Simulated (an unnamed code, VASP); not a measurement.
GaSb: VASP beside the unnamed code

File INCAR:

```
SYSTEM = GaSb
PREC     = Accurate       ! precision mode
ENCUT    = 520            ! plane-wave cutoff, eV
EDIFF    = 1E-6           ! SCF threshold, eV
ISMEAR   = 0              ! smearing method
SIGMA    = 0.15           ! smearing width, eV
LREAL    = .False.        ! projectors in reciprocal space
LASPH    = .True.         ! aspherical terms in the spheres
NELM     = 100            ! most SCF steps
ALGO     = Normal         ! electronic algorithm
ISIF     = 2              ! what is computed and relaxed
LWAVE    = .False.        ! write WAVECAR
LCHARG   = .True.         ! write CHGCAR
GGA      = PE             ! functional
LELF     = .True.         ! ELF
LVHAR    = .True.       
NBANDS   = 16             ! bands
```

The input KPOINTS:

```
regular mesh
0
Gamma
  16 16 16
  0 0 0
```

File POSCAR:

```
GaSb
1.0
   -1.5443062553      2.5644098696      3.0270961083
    1.5443062553     -2.5644098696      3.0270961083
    1.5443062553      2.5644098696     -3.0270961083
Ga Sb
1 1
Direct
    0.0000000000      0.0000000000      0.0000000000
    0.5000000000      0.5000000000      0.0000000000
```

Input for the unnamed code:

```yaml
crystal:
  lattice:
    - [-1.5443062553, 2.5644098696, 3.0270961083]
    - [1.5443062553, -2.5644098696, 3.0270961083]
    - [1.5443062553, 2.5644098696, -3.0270961083]
  atoms:
    - { symbol: Ga, position: [0.0, 0.0, 0.0] }
    - { symbol: Sb, position: [0.5, 0.5, 0.0] }
basis:
  ecutwfc: 420
kpoints:
  mp_grid: { grid: [16, 16, 16] }
hamiltonian:
  xc: pbe
  pseudopotentials: { kind: paw, paw: { folder: soft_1 } }
scf:
  occupations: { method: gaussian, width: 0.15 }
output:
  forces: true
  stress: true
  eigenvalues: true
```

Change from the starting cell: strain +e along x and -e along y -0.0133, strain +e along z and -e/2 along x and y +0.0500.

Alike in both runs: task single point; functional PBE; k mesh 16 × 16 × 16; occupations gaussian, width 0.15 eV; no spin polarisation.

|  | VASP | unnamed code |
| --- | --- | --- |
| version | VASP 6.6.1 | unnamed code |
| potentials or method | VASP PAW PBE potentials, release 64 (Ga_d, Sb) | scalar-relativistic, plane waves, PAW |
| plane-wave cutoff (eV) | 520 | 420 |
| valence electrons in the cell | 18 | 28 |

VASP gave:

| Property | Result |
| --- | --- |
| gap on the k mesh at the Fermi level (eV) | none |
| pressure (GPa) | 0.8 |
| traceless stress, the component that is largest in VASP (GPa) | -5.48 |

Q: What did the unnamed code give for the same quantities?

A: gap on the k mesh at the Fermi level (eV): none; pressure (GPa): 0.8; traceless stress, the component that is largest in VASP (GPa): -5.47.

A gap of «none» marks a metal or a gap that the smearing closes. VASP's potentials hold 18 valence electrons a cell and the unnamed code's 28, so a difference there can come from the potentials and not from the codes.

Spin-orbit coupling is off throughout.

How long it took:

- unnamed code: 11 s of wall time on 2 threads of an Intel Xeon Platinum 8488C (Sapphire Rapids), started by `dft run input.yaml --threads 2 --pin off --max-ram 4096MiB --backend cpu --events-out ev --progress --plain --runs-dir out`.

Each run was timed once on a shared host, so it is rough. A run may also have computed things that aren't shown. The unnamed code was a development build. These times show the scale of the cost.
